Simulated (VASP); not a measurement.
**CdTe: single point with PBE+D3(BJ)**

The system is CdTe, a slab with vacuum.

```
Cd Te
1.0
     4.67955    0.00000    0.00000
    -2.33977    4.05261    0.00000
     0.00000    0.00000   18.55990
Cd Te
2 2
Direct
  0.33333 0.66667 0.27101
  0.00000 0.66667 0.53664
  0.66667 0.33333 0.24246
  0.33333 0.33333 0.50808
```

This cell differs from its parent crystal: layers slid over each other.

| Quantity | Value |
| --- | --- |
| Program | VASP 6.6.1 |
| Task | single point |
| Functional | PBE |
| Dispersion | D3(BJ) |
| Potentials or basis | VASP PAW PBE potentials, release 64 (Cd, Te) |
| Cutoff | 400 eV |
| k mesh | 6 × 6 × 1 |
| Occupations | gaussian, width 0.05 eV |
| Spin | no spin polarisation |

```yaml
Largest_force: 0.099 eV/Å
Band_gap_on_the_k_mesh: 0.52 eV
Dispersion_energy_per_atom: -0.190 eV
```

Forces on the atoms (eV/Å):
```
Cd   0.004 -0.009  0.095
Cd   0.001 -0.009 -0.023
Te   0.015 -0.001  0.024
Te  -0.020  0.018 -0.096
```

Levels at points of the mesh, in eV from the valence-band top:
| k point | band 14 | band 15 | band 16 | band 17 | band 18 | band 19 | band 20 | band 21 | band 22 | band 23 |
| --- | --- | --- | --- | --- | --- | --- | --- | --- | --- | --- |
| (0.00, 0.00, 0.00) | -1.29 | -0.78 | -0.78 | 0.00 | 0.00 | 0.52 | 1.29 | 3.32 | 4.58 | 4.60 |
| (0.50, 0.00, 0.00) | -3.69 | -1.86 | -1.17 | -1.07 | -0.34 | 1.76 | 2.54 | 2.80 | 3.66 | 5.50 |
| (0.00, 0.50, 0.00) | -3.69 | -1.86 | -1.18 | -1.08 | -0.31 | 1.76 | 2.47 | 2.83 | 3.67 | 5.46 |
| (0.50, 0.50, 0.00) | -3.69 | -1.86 | -1.15 | -1.07 | -0.35 | 1.73 | 2.49 | 2.90 | 3.64 | 5.46 |

It took 8 min on 1 thread of AMD EPYC 7R13, with other jobs on the host, peak memory 0.38 GiB.

Caveat: the cell differs from its parent crystal (layers slid over each other); semilocal functionals underestimate gaps, and a narrow one can read as zero; spin-orbit coupling is left out, which moves the levels of the heavy elements.
